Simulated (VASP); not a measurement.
Input of a VASP 6.6.1 run:

File INCAR:

```
PREC = Accurate
ENCUT = 600
EDIFF = 1E-6
ISMEAR = 0
SIGMA = 0.1
LREAL = F
LASPH = T
NELM = 120
ALGO = Normal
ISIF = 2
LWAVE = F
LCHARG = T
GGA = PE
LELF = T
LVHAR = T
NBANDS = 26
GGA_COMPAT = F
```

File KPOINTS:

```
regular mesh
0
Gamma
  6 6 2
```

POSCAR

```
InReSb2Te
1.0
    3.7820161184      0.0000000000      0.0000000000
   -1.8910080592      3.2753220361      0.0000000000
    0.0000000000      0.0000000000     11.1511725171
In Re Sb Te
1 1 2 1
Direct
    0.0000000000      0.0000000000      0.5615822824
    0.0000000000      0.0000000000      0.1670225096
    0.3333333333      0.6666666667      0.3163472625
    0.3333333333      0.6666666667      0.0254850574
    0.3333333333      0.6666666667      0.7570271082
```

Potentials or basis: VASP PAW PBE potentials, release 64 (In_d, Re, Sb, Te).

Command:

```sh
$ cat potpaw_PBE.64/In_d/POTCAR potpaw_PBE.64/Re/POTCAR potpaw_PBE.64/Sb/POTCAR potpaw_PBE.64/Te/POTCAR > POTCAR
$ mpirun -np 1 vasp_std > vasp.out
```

Task: Estimate the pressure.

Result: -0.1 GPa.

Task: Estimate the largest force.

Result: 0.039 eV/Å.

Task: Predict the band gap on the k mesh.

Result: Zero (bands 18 and 19 overlap by 1.40 eV).

Forces in eV/Å, atoms in the order of the input:
```
In   0.000  0.000  0.003
Re   0.000  0.000 -0.011
Sb   0.000  0.000 -0.032
Sb   0.000  0.000  0.039
Te   0.000  0.000  0.001
```

Caveat: spin-orbit coupling is left out, which moves the levels of the heavy elements.

Run time: the PBE single point behind this (5 atoms in its input) took 3.9 min of wall time on one MPI rank of Intel Xeon 8481C. The host was shared with other jobs, which can slow a run.
